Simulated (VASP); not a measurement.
Crystal: MgS (wurtzite type).

```
Mg S
1.0
     3.99635    0.00000    0.00000
    -1.99817    3.46094    0.00000
     0.00000    0.00000    6.51405
Mg S
2 2
Cartesian
  0.0000 2.3073 0.0000
  1.9982 1.1536 3.2570
  0.0000 2.3073 2.4493
  1.9982 1.1536 5.7063
```

```yaml
Program: VASP 6.6.1
Task: relaxation of cell and atoms
Functional: PBE
Potentials_or_basis: VASP PAW PBE potentials, release 64 (Mg, S)
Cutoff: 600 eV
k_mesh: 12 × 12 × 7
Occupations: fermi-dirac, width 0.05 eV
Spin: no spin polarisation
```

At the start: pressure 1.4 GPa; volume 22.52 Å³/atom.

Problem. Where does the relaxation end?

Solution. Over 12 steps the energy falls by 3.0 meV/atom and the volume is 23.05 Å³/atom (+2.3 %); space group P6_3mc (No. 186, to 0.1 Å) before and after.

Step by step:
| step | energy change (eV) | largest force (eV/Å) | pressure (GPa) | volume (Å³) |
| --- | --- | --- | --- | --- |
| 1 | 0.0000 | 0.0376 | 1.38 | 90.10 |
| 2 | -0.0096 | 0.0458 | -0.25 | 92.65 |
| 3 | -0.0098 | 0.0451 | -0.06 | 92.31 |
| 4 | -0.0105 | 0.0385 | -0.04 | 92.29 |
| 5 | -0.0117 | 0.0201 | -0.01 | 92.23 |
| 6 | -0.0113 | 0.0106 | 0.03 | 92.10 |
| 7 | -0.0120 | 0.0079 | 0.01 | 92.18 |
| 8 | -0.0120 | 0.0084 | 0.01 | 92.18 |
| 9 | -0.0119 | 0.0147 | 0.00 | 92.21 |
| 10 | -0.0120 | 0.0090 | 0.00 | 92.19 |
| 11 | -0.0120 | 0.0061 | -0.01 | 92.20 |
| 12 | -0.0120 | 0.0012 | 0.00 | 92.19 |

Final structure:
```cif
data_structure
_symmetry_space_group_name_H-M 'P 1'
_symmetry_Int_Tables_number 1
_cell_length_a 4.0503
_cell_length_b 4.0503
_cell_length_c 6.4893
_cell_angle_alpha 90.000
_cell_angle_beta 90.000
_cell_angle_gamma 120.000
_cell_volume 92.19
loop_
_atom_site_label
_atom_site_type_symbol
_atom_site_fract_x
_atom_site_fract_y
_atom_site_fract_z
_atom_site_occupancy
Mg1 Mg 0.33333 0.66667 0.99763 1
Mg2 Mg 0.66667 0.33333 0.49763 1
S1 S 0.33333 0.66667 0.37837 1
S2 S 0.66667 0.33333 0.87837 1
```

The PBE cell relaxation behind this (4 atoms in its input) took 3.5 min on one MPI rank of Intel Xeon 6975P-C (Granite Rapids). The command was `mpirun -np 1 vasp_std > vasp.out`. The host was shared with other jobs, which can slow a run.
